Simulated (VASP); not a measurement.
# Ge (P6_3mc) in VASP: further runs

Runs on Ge. Level: LDA. Tasks: single point.

All numbers are computed with VASP 6.6.1; they aren't measurements. Logs are shortened: lines on timing, memory, paths and dates and some standing lists are left out, and cuts for length are marked.

## Step 1: The cell of the first run

The structure is hexagonal, space group P6_3mc (No. 186). Conventional cell: a = 4.023 Å, b = 4.023 Å, c = 10.920 Å, α = 90.00°, β = 90.00°, γ = 120.00°. Ge (site symmetry 3m) has 3 Ge at 2.42 Å within 3.2 Å. Within 3.2 Å of Ge (site symmetry 3m) lie 3 Ge at 2.42 Å.

## Step 2: Single point, LDA

The input, INCAR:

```
  PREC = Accurate
  ENCUT = 520
  EDIFF = 1E-7
  ISMEAR = -1
  SIGMA = 0.05
  LREAL = False
  LASPH = True
  NELM = 60
  ALGO = Normal
  ISIF = 2
  LWAVE = False
  LCHARG = True
  GGA = CA
  LELF = True
  LVHAR = True
  NBANDS = 36
```

The input, KPOINTS:

```
Automatic mesh
0
Gamma
  8 8 3
```

The input, POSCAR:

```
Ge
1.0
    4.0232197949      0.0000000000      0.0000000000
   -2.0116098974      3.4842105474      0.0000000000
    0.0000000000      0.0000000000     10.9195758440
Ge
4
Direct
    0.6666666667      0.3333333333      0.4148480000
    0.3333333333      0.6666666667      0.9148480000
    0.0000000000      0.0000000000      0.4774520000
    0.0000000000      0.0000000000      0.9774520000
```

Potentials or basis: VASP PAW LDA potentials, release 64 (Ge_d).

Command:

```sh
cat potpaw_LDA.64/Ge_d/POTCAR > POTCAR
mpirun -np 1 vasp_std > vasp.out
```

OUTCAR:

```text
PREC = Accurate
   ENCUT = 520
   EDIFF = 1E-7
   ISMEAR = -1
   LREAL = False
   LASPH = True
   NELM = 60
   ISIF = 2
   GGA = CA

 ion  position               nearest neighbor table
   1  0.667  0.333  0.415-   3 2.42   3 2.42   3 2.42
   2  0.333  0.667  0.915-   4 2.42   4 2.42   4 2.42
   3  0.000  0.000  0.477-   1 2.42   1 2.42   1 2.42
   4  0.000  0.000  0.977-   2 2.42   2 2.42   2 2.42

  LATTYP: Found a hexagonal cell.
 ALAT       =     4.0232197949
 C/A-ratio  =     2.7141385260

  Lattice vectors:

 A1 = (   4.0232197949,   0.0000000000,   0.0000000000)
 A2 = (  -2.0116098974,   3.4842105474,   0.0000000000)
 A3 = (   0.0000000000,   0.0000000000,  10.9195758440)

Analysis of symmetry for initial positions (statically):
=====================================================================
 Subroutine PRICEL returns:
 Original cell was already a primitive cell.

 Routine SETGRP: Setting up the symmetry group for a
 hexagonal supercell.

 Subroutine GETGRP returns: Found 12 space group operations
 (whereof  6 operations were pure point group operations)
 out of a pool of 24 trial point group operations.

The static configuration has the point symmetry C_3v.
 The point group associated with its full space group is C_6v.

Analysis of symmetry for dynamics (positions and initial velocities):
=====================================================================
 Subroutine PRICEL returns:
 Original cell was already a primitive cell.

 Routine SETGRP: Setting up the symmetry group for a
 hexagonal supercell.

 Subroutine GETGRP returns: Found 12 space group operations
 (whereof  6 operations were pure point group operations)
 out of a pool of 24 trial point group operations.

The dynamic configuration has the point symmetry C_3v.
 The point group associated with its full space group is C_6v.

 Subroutine INISYM returns: Found 12 space group operations
 (whereof  6 operations are pure point group operations),
 and found     1 'primitive' translations

----------------------------------------------------------------------------------------

                                     Primitive cell

  volume of cell :     153.0678

  direct lattice vectors                    reciprocal lattice vectors
     4.023219795  0.000000000  0.000000000     0.248557139  0.143504531  0.000000000
    -2.011609897  3.484210547  0.000000000     0.000000000  0.287009062  0.000000000
     0.000000000  0.000000000 10.919575844     0.000000000  0.000000000  0.091578649

  length of vectors
     4.023219795  4.023219795 10.919575844     0.287009062  0.287009062  0.091578649

  position of ions in fractional coordinates (direct lattice)
     0.666666667  0.333333333  0.414848000
     0.333333333  0.666666667  0.914848000
     0.000000000  0.000000000  0.477452000
     0.000000000  0.000000000  0.977452000

  ion indices of the primitive-cell ions
   primitive index   ion index
                 1           1
                 2           2
                 3           3
                 4           4

----------------------------------------------------------------------------------------

 KPOINTS: Automatic mesh

Automatic generation of k-mesh.
 Grid dimensions read from file:
 generate k-points for:    8    8    3

 Generating k-lattice:

  Cartesian coordinates                     Fractional coordinates (reciprocal lattice)
     0.031069642  0.017938066  0.000000000     0.125000000  0.000000000  0.000000000
     0.000000000  0.035876133  0.000000000     0.000000000  0.125000000  0.000000000
     0.000000000  0.000000000  0.030526216     0.000000000  0.000000000  0.333333333

  Length of vectors
     0.035876133  0.035876133  0.030526216

  Shift w.r.t. Gamma in fractional coordinates (k-lattice)
     0.000000000  0.000000000  0.000000000

 Subroutine IBZKPT returns following result:
 ===========================================

 Found     20 irreducible k-points:

 Following reciprocal coordinates:
            Coordinates               Weight
  0.000000  0.000000  0.000000      1.000000
  0.125000  0.000000  0.000000      6.000000
  0.250000  0.000000  0.000000      6.000000
  0.375000  0.000000  0.000000      6.000000
  0.500000  0.000000  0.000000      3.000000
  0.125000  0.125000  0.000000      6.000000
[... 12 lines left out ...]
  0.250000  0.250000  0.333333     12.000000
  0.375000  0.250000  0.333333     12.000000
   k-points           NKPTS =     20   k-points in BZ     NKDIM =     20   number of bands    NBANDS=     36
   number of dos      NEDOS =    301   number of ions     NIONS =      4
   total plane-waves  NPLWV =  75600
   dimension x,y,z NGX =    30 NGY =   30 NGZ =   84
   dimension x,y,z NGXF=    60 NGYF=   60 NGZF=  168
   ions per type =               4
   NGX,Y,Z   is equivalent  to a cutoff of  12.40, 12.40, 12.79 a.u.
   NGXF,Y,Z  is equivalent  to a cutoff of  24.79, 24.79, 25.58 a.u.
 SYSTEM =  unknown system
   PREC   = accura    normal or accurate (medium, high low for compatibility)
   ISTART =      0    job   : 0-new  1-cont  2-samecut
   ICHARG =      2    charge: 1-file 2-atom 10-const
   ISPIN  =      1    spin polarized calculation?
   LNONCOLLINEAR =      F non collinear calculations
   LSORBIT =      F    spin-orbit coupling
   LASPH  =      T    aspherical Exc in radial PAW
   ENCUT  =  520.0 eV  38.22 Ry    6.18 a.u.   7.48  7.48 20.30*2*pi/ulx,y,z
   NELM   =     60;   NELMIN=  2; NELMDL= -5     # of ELM steps
   EDIFF  = 0.1E-06   stopping-criterion for ELM
   LREAL  =      F    real-space projection
   EDIFFG = 0.1E-05   stopping-criterion for IOM
   NSW    =      0    number of steps for IOM
   IBRION =     -1    ionic relax: 0-MD 1-quasi-New 2-CG
   NFREE  =      0    steps in history (QN), initial steepest desc. (CG)
   ISIF   =      2    stress and relaxation
   ISYM   =      2    0-nonsym 1-usesym 2-fastsym
   POTIM  = 0.5000    time-step for ionic-motion
   TEBEG  =    0.0;   TEEND  =   0.0 temperature during run
   PSTRESS=    0.0 pullay stress
   NELECT =      56.0000    total number of electrons
   NUPDOWN=      -1.0000    fix difference up-down
   EMIN   =  10.00;   EMAX   =-10.00  energy-range for DOS
   EFERMI =   0.00;   METHOD = LEGACY
   ISMEAR =    -1;   SIGMA  =   0.05  broadening in eV -4-tet -1-fermi 0-gaus
   EFERMI_NEDOS =   21; number of points for ismear=-14 and -15
   IALGO  =     38    algorithm
   IMIX   =      4    mixing-type and parameters
     AMIX     =   0.40;   BMIX     =  1.00
     AMIX_MAG =   1.60;   BMIX_MAG =  1.00
  volume/ion in A,a.u.               =      38.27       258.24
  Fermi-wavevector in a.u.,A,eV,Ry     =   1.170872  2.212628 18.652798  1.370942
  Thomas-Fermi vector in A             =   2.307324
   LORBIT       =      0    0 simple, 1 ext, 2 COOP (PROOUT), +10 PAW based schemes
   GGA     = CA    functional components
   LHFCALC =     F    Hartree Fock is set to
   AEXX    =    0.0000 exact exchange contribution
   IVDW    =     0    specifies the selected vdW correction
   LEPSILON=     F    determine dielectric tensor
   LRPA    =     F    only Hartree local field effects (RPA)
 non-spin polarized calculation
  energy-cutoff  :      520.00
  volume of cell :      153.07
 maximum number of plane-waves:      4149
 NGX is ok and might be reduce to    30

 number of electron      56.0000026 magnetization

 Free energy of the ion-electron system (eV)
  ---------------------------------------------------
  ext. energy  EPLUGINS =         0.00000000
  ---------------------------------------------------
  free energy    TOTEN  =       -18.33175898 eV

  energy without entropy =      -18.33157087  energy(sigma->0) =      -18.33166492

 E-fermi :   0.6595     XC(G=0):  -7.6482

 val. band max:        0.3387256452   @ k =   0.3750   0.2500   0.0000
 cond. band min:       1.0189493003   @ k =   0.3750   0.2500   0.3333
 fundamental gap:      0.6802236551
 Fermi energy:         0.6594506435

 k-point     1 :       0.0000    0.0000    0.0000
  band No.  band energies     occupation
      1     -23.9731      2.00000
      2     -23.9731      2.00000
      3     -23.9731      2.00000
      4     -23.9731      2.00000
      5     -23.9215      2.00000
      6     -23.9215      2.00000
[... 28 lines left out ...]
     35       4.5686      0.00000
     36       4.5686      0.00000

 k-point     2 :       0.1250    0.0000    0.0000
  band No.  band energies     occupation
      1     -23.9807      2.00000
      2     -23.9807      2.00000
      3     -23.9789      2.00000
      4     -23.9789      2.00000
      5     -23.9340      2.00000
      6     -23.9339      2.00000
[... 28 lines left out ...]
     35       5.1554      0.00000
     36       5.1925      0.00000

 k-point     3 :       0.2500    0.0000    0.0000
  band No.  band energies     occupation
      1     -23.9903      2.00000
      2     -23.9902      2.00000
      3     -23.9877      2.00000
      4     -23.9877      2.00000
      5     -23.9483      2.00000
      6     -23.9482      2.00000
[... 28 lines left out ...]
     35       6.4414      0.00000
     36       6.5536      0.00000

 k-point     4 :       0.3750    0.0000    0.0000
  band No.  band energies     occupation
      1     -23.9928      2.00000
      2     -23.9928      2.00000
      3     -23.9911      2.00000
      4     -23.9911      2.00000
      5     -23.9635      2.00000
      6     -23.9634      2.00000
[... 28 lines left out ...]
     35       7.2269      0.00000
     36       7.4527      0.00000

 k-point     5 :       0.5000    0.0000    0.0000
  band No.  band energies     occupation
      1     -23.9943      2.00000
      2     -23.9943      2.00000
      3     -23.9866      2.00000
      4     -23.9866      2.00000
      5     -23.9734      2.00000
      6     -23.9733      2.00000
[... 499 lines left out ...]
 k-point    18 :       0.3750    0.1250    0.3333
  band No.  band energies     occupation
      1     -24.0043      2.00000
      2     -24.0043      2.00000
      3     -23.9837      2.00000
      4     -23.9837      2.00000
      5     -23.9709      2.00000
      6     -23.9709      2.00000
[... 28 lines left out ...]
     35       6.5408      0.00000
     36       7.3487      0.00000

 k-point    19 :       0.2500    0.2500    0.3333
  band No.  band energies     occupation
      1     -24.0108      2.00000
      2     -24.0108      2.00000
      3     -23.9833      2.00000
      4     -23.9833      2.00000
      5     -23.9690      2.00000
      6     -23.9690      2.00000
[... 28 lines left out ...]
     35       5.7364      0.00000
     36       5.9907      0.00000

 k-point    20 :       0.3750    0.2500    0.3333
  band No.  band energies     occupation
      1     -24.0158      2.00000
      2     -24.0158      2.00000
      3     -23.9792      2.00000
      4     -23.9792      2.00000
      5     -23.9753      2.00000
      6     -23.9753      2.00000
[... 28 lines left out ...]
     35       6.8856      0.00000
     36       7.2961      0.00000

------------------------ aborting loop because EDIFF is reached ----------------------------------------

  FORCE on cell =-STRESS in cart. coord.  units (eV):
  Direction    XX          YY          ZZ          XY          YZ          ZX
  --------------------------------------------------------------------------------------
  -------------------------------------------------------------------------------------
  Total       -2.3712098     -2.3712098     -0.9599069     -0.0000000     -0.0000000      0.0000000
  in kB      -24.8197068    -24.8197068    -10.0474486     -0.0000000     -0.0000000      0.0000000
  external PRESSURE =     -19.8956207 kB  Pullay stress =       0.0000000 kB

 VOLUME and BASIS-vectors are now :
 -----------------------------------------------------------------------------
  energy-cutoff  :      520.00
  volume of cell :      153.07
      direct lattice vectors                 reciprocal lattice vectors
     4.023219795  0.000000000  0.000000000     0.248557139  0.143504531  0.000000000
    -2.011609897  3.484210547  0.000000000     0.000000000  0.287009062  0.000000000
     0.000000000  0.000000000 10.919575844     0.000000000  0.000000000  0.091578649

 POSITION                                       TOTAL-FORCE (eV/Angst)
 -----------------------------------------------------------------------------------
      2.01161      1.16140      4.52996        -0.000000      0.000000      0.223834
     -0.00000      2.32281      9.98975         0.000000      0.000000      0.223834
      0.00000      0.00000      5.21357        -0.000000      0.000000     -0.223834
      0.00000      0.00000     10.67336         0.000000     -0.000000     -0.223834
 -----------------------------------------------------------------------------------
    total drift:                                0.000000      0.000000      0.000899

  FREE ENERGIE OF THE ION-ELECTRON SYSTEM (eV)
  ---------------------------------------------------
  free  energy   TOTEN  =       -18.3317589772 eV

  energy  without entropy=      -18.3315708692  energy(sigma->0) =      -18.33166492
```

Run time: 65 s. Hardware: 1 thread of Intel Xeon 6975P-C (Granite Rapids), shared host; peak memory 0.24 GiB.

What came out:

- Free energy: -18.3318 eV
- Pressure: -2.0 GPa
- Largest force: 0.224 eV/Å
- Band gap on the k mesh: 0.68 eV (least direct gap 0.69 eV)

Forces on the atoms (eV/Å):
```
Ge   0.000  0.000  0.224
Ge   0.000  0.000  0.224
Ge   0.000  0.000 -0.224
Ge   0.000  0.000 -0.224
```

Stress tensor (GPa, compression positive):
```
-2.48  0.00  0.00
 0.00 -2.48  0.00
 0.00  0.00 -1.00
```

A k mesh can miss the band edges.

## Step 3: Single point, LDA

This run uses another cell than the first one, of 39.05 Å³/atom.

The input, INCAR:

```
SYSTEM = Ge
PREC     = Accurate       ! precision mode
ENCUT    = 520            ! plane-wave cutoff, eV
EDIFF    = 1E-6           ! SCF threshold, eV
ISMEAR   = -1             ! smearing method
SIGMA    = 0.05           ! smearing width, eV
LREAL    = .FALSE.        ! projectors in reciprocal space
LASPH    = .TRUE.         ! aspherical terms in the spheres
NELM     = 80             ! most SCF steps
ALGO     = Normal         ! electronic algorithm
ISIF     = 2              ! what is computed and relaxed
LWAVE    = .FALSE.        ! write WAVECAR
LCHARG   = .FALSE.        ! write CHGCAR
GGA      = CA             ! functional
NBANDS   = 36             ! bands
```

The input, KPOINTS:

```
regular mesh
0
G
  8 8 3
  0 0 0
```

The input, POSCAR:

```
Ge
1.0
    4.0504045371      0.0000000000      0.0000000000
   -2.0252022685      3.5077532247      0.0000000000
    0.0000000000      0.0000000000     10.9933590000
Ge
4
Direct
    0.6666666667      0.3333333333      0.4148480000
    0.3333333333      0.6666666667      0.9148480000
    0.0000000000      0.0000000000      0.4774520000
    0.0000000000      0.0000000000      0.9774520000
```

Potentials or basis: VASP PAW LDA potentials, release 64 (Ge_d).

Command:

```sh
cat potpaw_LDA.64/Ge_d/POTCAR > POTCAR
mpirun -np 1 vasp_std > vasp.out
```

OUTCAR:

```text
SYSTEM = Ge
   PREC = Accurate
   ENCUT = 520
   EDIFF = 1E-6
   ISMEAR = -1
   LREAL = .FALSE.
   LASPH = .TRUE.
   NELM = 80
   ISIF = 2
   GGA = CA

 ion  position               nearest neighbor table
   1  0.667  0.333  0.415-   3 2.44   3 2.44   3 2.44
   2  0.333  0.667  0.915-   4 2.44   4 2.44   4 2.44
   3  0.000  0.000  0.477-   1 2.44   1 2.44   1 2.44
   4  0.000  0.000  0.977-   2 2.44   2 2.44   2 2.44

  LATTYP: Found a hexagonal cell.
 ALAT       =     4.0504045371
 C/A-ratio  =     2.7141385260

  Lattice vectors:

 A1 = (   4.0504045371,   0.0000000000,   0.0000000000)
 A2 = (  -2.0252022685,   3.5077532247,   0.0000000000)
 A3 = (   0.0000000000,   0.0000000000,  10.9933590000)

Analysis of symmetry for initial positions (statically):
=====================================================================
 Subroutine PRICEL returns:
 Original cell was already a primitive cell.

 Routine SETGRP: Setting up the symmetry group for a
 hexagonal supercell.

 Subroutine GETGRP returns: Found 12 space group operations
 (whereof  6 operations were pure point group operations)
 out of a pool of 24 trial point group operations.

[... 163 lines left out ...]

 val. band max:        0.2413109163   @ k =   0.3750   0.2500   0.0000
 cond. band min:       0.8141816027   @ k =   0.0000   0.0000   0.0000
 fundamental gap:      0.5728706863
 Fermi energy:         0.5461092407

 k-point     1 :       0.0000    0.0000    0.0000
  band No.  band energies     occupation
      1     -24.0707      2.00000
      2     -24.0707      2.00000
      3     -24.0707      2.00000
      4     -24.0707      2.00000
      5     -24.0223      2.00000
      6     -24.0223      2.00000
[... 769 lines left out ...]
     35       6.7323      0.00000
     36       7.1335      0.00000

------------------------ aborting loop because EDIFF is reached ----------------------------------------

  FORCE on cell =-STRESS in cart. coord.  units (eV):
  Direction    XX          YY          ZZ          XY          YZ          ZX
  --------------------------------------------------------------------------------------
  -------------------------------------------------------------------------------------
  Total       -3.1692291     -3.1692291     -1.0303897     -0.0000000      0.0000000      0.0000000
  in kB      -32.5092065    -32.5092065    -10.5694955     -0.0000000      0.0000000      0.0000000
  external PRESSURE =     -25.1959695 kB  Pullay stress =       0.0000000 kB

 VOLUME and BASIS-vectors are now :
 -----------------------------------------------------------------------------
  energy-cutoff  :      520.00
  volume of cell :      156.19
      direct lattice vectors                 reciprocal lattice vectors
     4.050404537  0.000000000  0.000000000     0.246888920  0.142541384  0.000000000
    -2.025202269  3.507753225  0.000000000     0.000000000  0.285082768  0.000000000
     0.000000000  0.000000000 10.993359000     0.000000000  0.000000000  0.090964008

 POSITION                                       TOTAL-FORCE (eV/Angst)
 -----------------------------------------------------------------------------------
      2.02520      1.16925      4.56057        -0.000000     -0.000000      0.268968
     -0.00000      2.33850     10.05725         0.000000     -0.000000      0.268968
      0.00000      0.00000      5.24880         0.000000     -0.000000     -0.268968
      0.00000      0.00000     10.74548         0.000000      0.000000     -0.268968
 -----------------------------------------------------------------------------------
    total drift:                                0.000000      0.000000      0.001065

  FREE ENERGIE OF THE ION-ELECTRON SYSTEM (eV)
  ---------------------------------------------------
  free  energy   TOTEN  =       -18.2883221150 eV

  energy  without entropy=      -18.2880820923  energy(sigma->0) =      -18.28820210
```

stdout:

```text
POSCAR found type information on POSCAR Ge
 POSCAR found :  1 types and       4 ions
 scaLAPACK will be used
 LDA part: xc-table for (Slater(with rela. corr.)+CA(PZ))
 , standard interpolation
 POSCAR, INCAR and KPOINTS ok, starting setup
 FFT: planning ... GRIDC
 FFT: planning ... GRID_SOFT
 FFT: planning ... GRID
 WAVECAR not read
 entering main loop
```

It took 44 s on 1 thread of Intel Xeon 6975P-C (Granite Rapids), shared host; peak memory 0.25 GiB.

Results:

```yaml
Free_energy: -18.2883 eV
Pressure: -2.5 GPa
Largest_force: 0.269 eV/Å
Band_gap_on_the_k_mesh: 0.57 eV (least direct gap 0.68 eV)
```

Forces on the atoms (eV/Å):
```
Ge   0.000  0.000  0.269
Ge   0.000  0.000  0.269
Ge   0.000  0.000 -0.269
Ge   0.000  0.000 -0.269
```

Stress tensor (GPa, compression positive):
```
-3.25  0.00  0.00
 0.00 -3.25  0.00
 0.00  0.00 -1.06
```
